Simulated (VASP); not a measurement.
VCrO4, 48 atoms in the cell. The cell holds a repeated cell, 48 atoms: a = 10.245 Å, b = 8.210 Å, c = 9.968 Å, α = 67.81°, β = 47.90°, γ = 64.28°. 

| Quantity | Value |
| --- | --- |
| Program | VASP 6.6.1 |
| Task | single point |
| Functional | PBEsol |
| Potentials or basis | VASP PAW PBE potentials, release 64 (V_sv, Cr_pv, O) |
| Cutoff | 520 eV |
| k mesh | 1 × 1 × 1 |
| Occupations | gaussian, width 0.01 eV |
| Spin | collinear spin, antiferromagnetic start |
| Fixed moment | 0 μB |
| Hubbard terms | V d U = 2.0 eV, Cr d U = 2.0 eV |
| Dipole correction | no |
| Further INCAR settings | LREAL = Auto; ALGO = Normal; EDIFF = 1e-06; NBANDS = 230 |

Potentials or basis: VASP PAW PBE potentials, release 64 (V_sv, Cr_pv, O).

Launch:

```bash
$ cat potpaw_PBE.64/V_sv/POTCAR potpaw_PBE.64/Cr_pv/POTCAR potpaw_PBE.64/O/POTCAR > POTCAR
$ mpirun -np 1 vasp_gam > vasp.out
```

Hardware: 1 thread of AMD EPYC 7R13 Processor (Zen 3), with other jobs on the host.

Estimate the wall time of this run.

Wall time 13 min on 1 thread of AMD EPYC 7R13 Processor (Zen 3) (shared host), peak memory 1.1 GiB. Counts: scf iterations 21, k points 1.
